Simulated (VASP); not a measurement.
Wanted: the native input for a VASP 6.6.1 run.

| Item | Value |
| --- | --- |
| Task | single point |
| Functional | PBE |
| Dispersion | D3(BJ) |
| Potentials or basis | VASP PAW PBE potentials, release 64 (O, H, Mg, Cl) |
| Cutoff | 520 eV |
| k mesh | 1 × 1 × 1 |
| Occupations | fermi-dirac, width 0.05 eV |
| Spin | no spin polarisation |
| Dipole correction | no |
| Further INCAR settings | ALGO = Normal; EDIFF = 1e-06; NBANDS = 59 |

The structure of MgH16Cl2O8 lies in POSCAR:

```
MgH16Cl2O8
1.0
    7.2224020000      0.0000000000      0.0000000000
    0.0000000000      7.2224020000      0.0000000000
    0.0000000000      0.0000000000      7.2224020000
O H Mg Cl
8 16 1 2
Direct
    0.2623780842      0.2359048970      0.5994127715
    0.8720367545      0.0827425557      1.0419940624
    0.5471033044      0.8328254229      0.4968291712
    0.3888041679      0.8679937782      0.1682819649
    0.5699350438      0.5337420985      0.1527608128
    0.9279738237      0.6280597508      0.0772180779
    0.8061722402      0.2534336915      0.3543834863
    0.0725105027      0.5271653392      0.4220894932
    0.3914487175      0.2844206124      0.6135493427
    0.2547075059      0.1182709021      0.6625911989
    0.8872394530      0.1680604320      0.9356028645
    0.8798319451     -0.0420081851      1.0004150974
    0.6164154252      0.7170744581      0.5263345906
    0.6337503783      0.9316983463      0.5300452675
    0.2612288820      0.8363145668      0.1462948199
    0.4263401566      0.8717875300      0.2993187031
    0.6022650082      0.5019936581      0.0226240522
    0.5031290144      0.6544083257      0.1394688360
    0.7995262518      0.6259967252      0.1337228252
    0.9120926805      0.5564076882     -0.0342129945
    0.7033671070      0.3417699541      0.3378792817
    0.8149227916      0.1663020142      0.2389371292
    0.0930438378      0.6371010642      0.4974245410
    0.0392805607      0.5669858864      0.2936419213
    0.9948767737      0.2865667128      0.5374527754
    0.7509689990      0.4039514832      0.7728176859
   -0.0146627119      0.9482579341      0.6113617049
```

The input as run:

INCAR

```
SYSTEM = MgH16Cl2O8
  ALGO = Normal
  EDIFF = 1E-6
  ENCUT = 520
  GGA = PE
  GGA_COMPAT = .False.
  ISIF = 2
  ISMEAR = -1
  IVDW = 12
  LASPH = .True.
  LCHARG = .False.
  LREAL = .False.
  LWAVE = .False.
  NBANDS = 59
  NELM = 120
  PREC = Accurate
  SIGMA = 0.05
```

KPOINTS

```
k-points
0
Gamma
  1 1 1
  0 0 0
```

Potentials or basis: VASP PAW PBE potentials, release 64 (O, H, Mg, Cl).

Command:

```sh
$ cat potpaw_PBE.64/O/POTCAR potpaw_PBE.64/H/POTCAR potpaw_PBE.64/Mg/POTCAR potpaw_PBE.64/Cl/POTCAR > POTCAR
$ mpirun -np 1 vasp_gam > vasp.out
```

Results of the run:

The pressure is -0.7 GPa, the largest force is 2.029 eV/Å and the dispersion energy per atom is -0.041 eV.

Caveat: the k points lie up to 0.87 Å⁻¹ apart, too coarse for converged energies, forces and pressures; the atoms stand as in a frame of molecular dynamics.

Run time: 70 s on 1 thread of Intel(R) Xeon(R) Processor (Emerald Rapids), with other jobs on the host, peak memory 0.38 GiB.
